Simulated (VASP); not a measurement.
# ScNb2O3 (Cmmm) in VASP: a series of runs

ScNb2O3 is run at these levels: PBE; tasks: single point.

All numbers are computed with VASP 6.6.1; they aren't measurements. Logs are shortened: lines on timing, memory, paths and dates and some standing lists are left out, and cuts for length are marked.

## Step 1: The cell of the first run

The structure is orthorhombic, space group Cmmm (No. 65). The conventional cell has a = 4.819 Å, b = 10.539 Å, c = 3.372 Å, α = 90.00°, β = 90.00°, γ = 90.00°. Sc (site symmetry mmm) has 2 O at 2.41 Å and 6 Nb at 3.16 to 3.20 Å within 3.2 Å. Within 2.8 Å of Nb (site symmetry m2m) lie 5 O at 2.11 to 2.14 Å and 2 Nb at 2.63 Å. Within 2.8 Å of O (site symmetry mmm) lie 2 Nb at 2.11 Å and 2 Sc at 2.41 Å. O (site symmetry 2/m) has 4 Nb at 2.14 Å and 2 O at 2.41 Å within 2.8 Å.

The cell was built from a structure type or drawn by symmetry, and may not be a known phase.

## Step 2: Single point, PBE

INCAR

```
SYSTEM = ScNb2O3
PREC = Accurate
ENCUT = 520
EDIFF = 1E-6
ISMEAR = 0
SIGMA = 0.1
LREAL = .False.
LASPH = .True.
NELM = 80
ALGO = Normal
ISIF = 2
LWAVE = .False.
LCHARG = .True.
GGA = PE
LELF = .True.
LVHAR = .True.
NBANDS = 36
```

KPOINTS

```
Automatic mesh
0
Gamma
  8 8 12
  0 0 0
```

POSCAR

```
ScNb2O3
1.0
    2.4097301700     -5.2697243654      0.0000000000
    2.4097301700      5.2697243654      0.0000000000
    0.0000000000      0.0000000000      3.3722653474
Sc Nb O
1 2 3
Direct
    0.5000000000      0.5000000000      0.0000000000
    0.1997401063      0.8002598937      0.0000000000
    0.8002598937      0.1997401063      0.0000000000
    0.0000000000      0.0000000000      0.0000000000
    0.5000000000      0.0000000000      0.5000000000
    0.0000000000      0.5000000000      0.5000000000
```

Potentials or basis: VASP PAW PBE potentials, release 64 (Sc_sv, Nb_sv, O).

Started as:

```bash
$ cat potpaw_PBE.64/Sc_sv/POTCAR potpaw_PBE.64/Nb_sv/POTCAR potpaw_PBE.64/O/POTCAR > POTCAR
$ mpirun -np 1 vasp_std > vasp.out
```

OUTCAR:

```text
SYSTEM = ScNb2O3
   PREC = Accurate
   ENCUT = 520
   EDIFF = 1E-6
   ISMEAR = 0
   LREAL = .False.
   LASPH = .True.
   NELM = 80
   ISIF = 2
   GGA = PE

 ion  position               nearest neighbor table
   1  0.500  0.500  0.000-   4 2.41   4 2.41   2 3.16   3 3.16   2 3.20   2 3.20   3 3.20   3 3.20

   2  0.200  0.800  0.000-   4 2.11   5 2.14   6 2.14   5 2.14   6 2.14   3 2.63   3 2.63   1 3.16
                             1 3.20   1 3.20
   3  0.800  0.200  0.000-   4 2.11   5 2.14   6 2.14   5 2.14   6 2.14   2 2.63   2 2.63   1 3.16
                             1 3.20   1 3.20
   4  0.000  0.000  0.000-   2 2.11   3 2.11   1 2.41   1 2.41
   5  0.500  0.000  0.500-   2 2.14   3 2.14   2 2.14   3 2.14
   6  0.000  0.500  0.500-   2 2.14   3 2.14   2 2.14   3 2.14

  LATTYP: Found a base centered orthorhombic cell.
 ALAT       =     4.8194603400
 B/A-ratio  =     2.1868524663
 C/A-ratio  =     0.6997184559

  Lattice vectors:

 A1 = (   2.4097301700,  -5.2697243654,   0.0000000000)
 A2 = (   2.4097301700,   5.2697243654,   0.0000000000)
 A3 = (   0.0000000000,   0.0000000000,   3.3722653474)

Analysis of symmetry for initial positions (statically):
=====================================================================
 Subroutine PRICEL returns:
 Original cell was already a primitive cell.

 Routine SETGRP: Setting up the symmetry group for a
 base centered orthorhombic supercell.

 Subroutine GETGRP returns: Found  8 space group operations
 (whereof  8 operations were pure point group operations)
 out of a pool of  8 trial point group operations.

The static configuration has the point symmetry D_2h.

Analysis of symmetry for dynamics (positions and initial velocities):
=====================================================================
 Subroutine PRICEL returns:
 Original cell was already a primitive cell.

 Routine SETGRP: Setting up the symmetry group for a
 base centered orthorhombic supercell.

 Subroutine GETGRP returns: Found  8 space group operations
 (whereof  8 operations were pure point group operations)
 out of a pool of  8 trial point group operations.

The dynamic configuration has the point symmetry D_2h.

 Subroutine INISYM returns: Found  8 space group operations
 (whereof  8 operations are pure point group operations),
 and found     1 'primitive' translations

----------------------------------------------------------------------------------------

                                     Primitive cell

  volume of cell :      85.6462

  direct lattice vectors                    reciprocal lattice vectors
     2.409730170 -5.269724365  0.000000000     0.207492111 -0.094881623  0.000000000
     2.409730170  5.269724365  0.000000000     0.207492111  0.094881623  0.000000000
     0.000000000  0.000000000  3.372265347     0.000000000  0.000000000  0.296536570

  length of vectors
     5.794548678  5.794548678  3.372265347     0.228156741  0.228156741  0.296536570

  position of ions in fractional coordinates (direct lattice)
     0.500000000  0.500000000  0.000000000
     0.199740106  0.800259894  0.000000000
     0.800259894  0.199740106  0.000000000
     0.000000000  0.000000000  0.000000000
     0.500000000  1.000000000  0.500000000
     1.000000000  0.500000000  0.500000000

  ion indices of the primitive-cell ions
   primitive index   ion index
                 1           1
                 2           2
                 3           3
                 4           4
                 5           5
                 6           6

----------------------------------------------------------------------------------------

 KPOINTS: Automatic mesh

Automatic generation of k-mesh.
 Grid dimensions read from file:
 generate k-points for:    8    8   12

 Generating k-lattice:

  Cartesian coordinates                     Fractional coordinates (reciprocal lattice)
     0.025936514 -0.011860203  0.000000000     0.125000000 -0.000000000  0.000000000
     0.025936514  0.011860203  0.000000000    -0.000000000  0.125000000  0.000000000
     0.000000000  0.000000000  0.024711381     0.000000000  0.000000000  0.083333333

  Length of vectors
     0.028519593  0.028519593  0.024711381

  Shift w.r.t. Gamma in fractional coordinates (k-lattice)
     0.000000000  0.000000000  0.000000000

 Subroutine IBZKPT returns following result:
 ===========================================

 Found    147 irreducible k-points:

 Following reciprocal coordinates:
            Coordinates               Weight
  0.000000  0.000000  0.000000      1.000000
  0.125000  0.000000  0.000000      4.000000
  0.250000  0.000000  0.000000      4.000000
  0.375000  0.000000  0.000000      4.000000
  0.500000  0.000000  0.000000      2.000000
  0.125000  0.125000  0.000000      2.000000
[... 16 lines left out ...]
  0.125000  0.000000  0.083333      8.000000
  0.250000  0.000000  0.083333      8.000000
 [... further k-points ...]
   k-points           NKPTS =    147   k-points in BZ     NKDIM =    147   number of bands    NBANDS=     36
   number of dos      NEDOS =    301   number of ions     NIONS =      6
   total plane-waves  NPLWV =  64512
   dimension x,y,z NGX =    48 NGY =   48 NGZ =   28
   dimension x,y,z NGXF=    96 NGYF=   96 NGZF=   56
   ions per type =               1   2   3
   NGX,Y,Z   is equivalent  to a cutoff of  13.77, 13.77, 13.80 a.u.
   NGXF,Y,Z  is equivalent  to a cutoff of  27.54, 27.54, 27.61 a.u.
 SYSTEM =  ScNb2O3
   PREC   = accura    normal or accurate (medium, high low for compatibility)
   ISTART =      0    job   : 0-new  1-cont  2-samecut
   ICHARG =      2    charge: 1-file 2-atom 10-const
   ISPIN  =      1    spin polarized calculation?
   LNONCOLLINEAR =      F non collinear calculations
   LSORBIT =      F    spin-orbit coupling
   LASPH  =      T    aspherical Exc in radial PAW
   ENCUT  =  520.0 eV  38.22 Ry    6.18 a.u.  10.77 10.77  6.27*2*pi/ulx,y,z
   NELM   =     80;   NELMIN=  2; NELMDL= -5     # of ELM steps
   EDIFF  = 0.1E-05   stopping-criterion for ELM
   LREAL  =      F    real-space projection
   EDIFFG = 0.1E-04   stopping-criterion for IOM
   NSW    =      0    number of steps for IOM
   IBRION =     -1    ionic relax: 0-MD 1-quasi-New 2-CG
   NFREE  =      0    steps in history (QN), initial steepest desc. (CG)
   ISIF   =      2    stress and relaxation
   ISYM   =      2    0-nonsym 1-usesym 2-fastsym
   POTIM  = 0.5000    time-step for ionic-motion
   TEBEG  =    0.0;   TEEND  =   0.0 temperature during run
   PSTRESS=    0.0 pullay stress
   NELECT =      55.0000    total number of electrons
   NUPDOWN=      -1.0000    fix difference up-down
   EMIN   =  10.00;   EMAX   =-10.00  energy-range for DOS
   EFERMI =   0.00;   METHOD = LEGACY
   ISMEAR =     0;   SIGMA  =   0.10  broadening in eV -4-tet -1-fermi 0-gaus
   EFERMI_NEDOS =   21; number of points for ismear=-14 and -15
   IALGO  =     38    algorithm
   IMIX   =      4    mixing-type and parameters
     AMIX     =   0.40;   BMIX     =  1.00
     AMIX_MAG =   1.60;   BMIX_MAG =  1.00
  volume/ion in A,a.u.               =      14.27        96.33
  Fermi-wavevector in a.u.,A,eV,Ry     =   1.412407  2.669061 27.142155  1.994892
  Thomas-Fermi vector in A             =   2.534158
   LORBIT       =      0    0 simple, 1 ext, 2 COOP (PROOUT), +10 PAW based schemes
   GGA     = PE    functional components
   LHFCALC =     F    Hartree Fock is set to
   AEXX    =    0.0000 exact exchange contribution
   IVDW    =     0    specifies the selected vdW correction
   LEPSILON=     F    determine dielectric tensor
   LRPA    =     F    only Hartree local field effects (RPA)
 non-spin polarized calculation
 Gauss-broadening in eV      SIGMA  =   0.10
  energy-cutoff  :      520.00
  volume of cell :       85.65
 maximum number of plane-waves:      2328
 NGX is ok and might be reduce to    48
   NGX = 21   NGY = 21   NGZ = 13

 number of electron      54.9999993 magnetization

 Free energy of the ion-electron system (eV)
  ---------------------------------------------------
  ext. energy  EPLUGINS =         0.00000000
  ---------------------------------------------------
  free energy    TOTEN  =       -50.99261086 eV

  energy without entropy =      -50.98077832  energy(sigma->0) =      -50.98669459

 E-fermi :   8.0856     XC(G=0): -11.0812

 val. band max:        8.0844002362   @ k =  -0.2500   0.1250   0.0000
 cond. band min:       8.0938850705   @ k =   0.1250   0.1250   0.0000
 fundamental gap:      0.0094848343
 Fermi energy:         8.0855811619

 k-point     1 :       0.0000    0.0000    0.0000
  band No.  band energies     occupation
      1     -48.1757      2.00000
      2     -47.9129      2.00000
      3     -42.1233      2.00000
      4     -24.9408      2.00000
      5     -24.3653      2.00000
      6     -24.3029      2.00000
[... 28 lines left out ...]
     35      10.4366      0.00000
     36      10.4896      0.00000

 k-point     2 :       0.1250    0.0000    0.0000
  band No.  band energies     occupation
      1     -48.1659      2.00000
      2     -47.9231      2.00000
      3     -42.1233      2.00000
      4     -24.9120      2.00000
      5     -24.3541      2.00000
      6     -24.3238      2.00000
[... 28 lines left out ...]
     35      10.3893      0.00000
     36      10.4489      0.00000

 k-point     3 :       0.2500    0.0000    0.0000
  band No.  band energies     occupation
      1     -48.1380      2.00000
      2     -47.9522      2.00000
      3     -42.1233      2.00000
      4     -24.8313      2.00000
      5     -24.3826      2.00000
      6     -24.3220      2.00000
[... 28 lines left out ...]
     35      10.3382      0.00000
     36      10.5986      0.00000
[... 742 lines left out ...]
 k-point    23 :       0.1250    0.0000    0.0833
  band No.  band energies     occupation
      1     -48.1645      2.00000
      2     -47.9219      2.00000
      3     -42.1224      2.00000
      4     -24.9043      2.00000
      5     -24.3930      2.00000
      6     -24.3142      2.00000
[... 28 lines left out ...]
     35      10.3511      0.00000
     36      10.4126      0.00000

 k-point    24 :       0.2500    0.0000    0.0833
  band No.  band energies     occupation
      1     -48.1366      2.00000
      2     -47.9510      2.00000
      3     -42.1224      2.00000
      4     -24.8244      2.00000
      5     -24.3920      2.00000
      6     -24.3400      2.00000
[... 28 lines left out ...]
     35      10.3482      0.00000
     36      10.6675      0.00000

 [... further k-points ...]

------------------------ aborting loop because EDIFF is reached ----------------------------------------

  FORCE on cell =-STRESS in cart. coord.  units (eV):
  Direction    XX          YY          ZZ          XY          YZ          ZX
  --------------------------------------------------------------------------------------
  -------------------------------------------------------------------------------------
  Total       -0.0208760     -0.1033784     -0.1395627      0.0000000      0.0000000      0.0000000
  in kB       -0.3905258     -1.9338932     -2.6107895      0.0000000      0.0000000      0.0000000
  external PRESSURE =      -1.6450695 kB  Pullay stress =       0.0000000 kB

 VOLUME and BASIS-vectors are now :
 -----------------------------------------------------------------------------
  energy-cutoff  :      520.00
  volume of cell :       85.65
      direct lattice vectors                 reciprocal lattice vectors
     2.409730170 -5.269724365  0.000000000     0.207492111 -0.094881623  0.000000000
     2.409730170  5.269724365  0.000000000     0.207492111  0.094881623  0.000000000
     0.000000000  0.000000000  3.372265347     0.000000000  0.000000000  0.296536570

 POSITION                                       TOTAL-FORCE (eV/Angst)
 -----------------------------------------------------------------------------------
      2.40973      0.00000      0.00000         0.000000     -0.000000      0.000000
      2.40973      3.16457      0.00000        -0.000000      0.003345     -0.000000
      2.40973     -3.16457      0.00000        -0.000000     -0.003345      0.000000
      0.00000      0.00000      0.00000        -0.000000     -0.000000      0.000000
      1.20487     -2.63486      1.68613        -0.000000     -0.000000      0.000000
      1.20487      2.63486      1.68613        -0.000000     -0.000000      0.000000
 -----------------------------------------------------------------------------------
    total drift:                                0.000000      0.000000     -0.000000

  FREE ENERGIE OF THE ION-ELECTRON SYSTEM (eV)
  ---------------------------------------------------
  free  energy   TOTEN  =       -50.9926108614 eV

  energy  without entropy=      -50.9807783164  energy(sigma->0) =      -50.98669459
```

Run time: 4.4 min. Hardware: 1 thread of Intel Xeon 6975P-C (Granite Rapids), shared host; peak memory 0.54 GiB.

What came out:

| Property | Result |
| --- | --- |
| Free energy | -50.9926 eV |
| Pressure | -0.2 GPa |
| Largest force | 0.003 eV/Å |
| Band gap on the k mesh | zero (an odd number of electrons rules out a gap without spin polarisation) |

Forces on the atoms (eV/Å):
```
Sc   0.000  0.000  0.000
Nb   0.000  0.003  0.000
Nb   0.000 -0.003  0.000
O    0.000  0.000  0.000
O    0.000  0.000  0.000
O    0.000  0.000  0.000
```

Caveat: an odd number of electrons without spin polarisation forces a metal; a magnetic or distorted state may lie lower.

## Step 3: Single point, PBE

INCAR

```
SYSTEM = ScNb2O3
PREC     = Accurate       ! precision mode
ENCUT    = 520            ! plane-wave cutoff, eV
EDIFF    = 1E-6           ! SCF threshold, eV
ISMEAR   = 0              ! smearing method
SIGMA    = 0.2            ! smearing width, eV
LREAL    = .FALSE.        ! projectors in reciprocal space
LASPH    = .TRUE.         ! aspherical terms in the spheres
NELM     = 100            ! most SCF steps
ALGO     = Normal         ! electronic algorithm
ISIF     = 2              ! what is computed and relaxed
LWAVE    = .FALSE.        ! write WAVECAR
LCHARG   = .FALSE.        ! write CHGCAR
GGA      = PE             ! functional
NBANDS   = 67             ! bands
```

KPOINTS

```
Automatic mesh
0
G
  6 6 4
  0 0 0
```

POSCAR

```
ScNb2O3
1.0
   -4.8194603399      0.0000000000      0.0000000000
    2.4097301700     -5.2697243654      0.0000000000
    0.0000000000      0.0000000000      6.7445306949
Sc Nb O
2 4 6
Direct
    0.5000000000      1.0000000000      0.0000000000
    0.5000000000      1.0000000000      0.5000000000
    0.1997401063      0.3994802125      0.5000000000
    0.1997401063      0.3994802125      0.0000000000
    0.8002598937      0.6005197875      0.0000000000
    0.8002598937      0.6005197875      0.5000000000
    1.0000000000      1.0000000000      0.0000000000
    1.0000000000      1.0000000000      0.5000000000
    0.0000000000      0.5000000000      0.2500000000
    0.0000000000      0.5000000000      0.7500000000
    0.5000000000      0.5000000000      0.2500000000
    0.5000000000      0.5000000000      0.7500000000
```

Potentials or basis: VASP PAW PBE potentials, release 64 (Sc_sv, Nb_sv, O).

Started as:

```bash
$ cat potpaw_PBE.64/Sc_sv/POTCAR potpaw_PBE.64/Nb_sv/POTCAR potpaw_PBE.64/O/POTCAR > POTCAR
$ mpirun -np 1 vasp_std > vasp.out
```

Run time: 4.7 min. Hardware: 1 thread of Intel Xeon 6975P-C (Granite Rapids), shared host; peak memory 0.5 GiB.

Results (log left out):

| Property | Result |
| --- | --- |
| Free energy | -102.0094 eV |
| Pressure | -0.1 GPa |
| Largest force | 0.005 eV/Å |
| Band gap on the k mesh | zero (bands 55 and 56 overlap by 0.87 eV) |

Forces in eV/Å, atoms in the order of the input:
```
Sc   0.000  0.000  0.000
Sc   0.000  0.000  0.000
Nb   0.000  0.005  0.000
Nb   0.000  0.005  0.000
Nb   0.000 -0.005  0.000
Nb   0.000 -0.005  0.000
O    0.000  0.000  0.000
O    0.000  0.000  0.000
O    0.000  0.000  0.000
O    0.000  0.000  0.000
O    0.000  0.000  0.000
O    0.000  0.000  0.000
```

Stress tensor (GPa, compression positive):
```
 0.07  0.00  0.00
 0.00 -0.15  0.00
 0.00  0.00 -0.14
```

Levels at points of the mesh, in eV from the Fermi level:
```
           k point  band 51  band 52  band 53  band 54  band 55  band 56  band 57  band 58  band 59  band 60
(0.00, 0.00, 0.00)    -1.66    -1.01    -0.82    -0.25    -0.24     0.13     0.25     0.51     0.61     0.66
(0.50, 0.00, 0.00)    -1.48    -1.30    -0.80    -0.10    -0.03     0.21     0.29     0.49     0.69     0.78
(0.00, 0.50, 0.00)    -1.73    -1.31    -0.86    -0.70    -0.45    -0.28     0.12     0.37     0.43     0.81
(0.00, 0.00, 0.50)    -0.71    -0.71    -0.71    -0.71    -0.46    -0.46     0.50     0.50     0.87     0.87
(0.50, 0.00, 0.50)    -1.81    -1.81    -0.35    -0.35     0.18     0.18     0.24     0.24     0.93     0.93
(0.00, 0.50, 0.50)    -1.56    -1.56    -0.86    -0.86     0.40     0.40     0.43     0.43     0.67     0.67
```
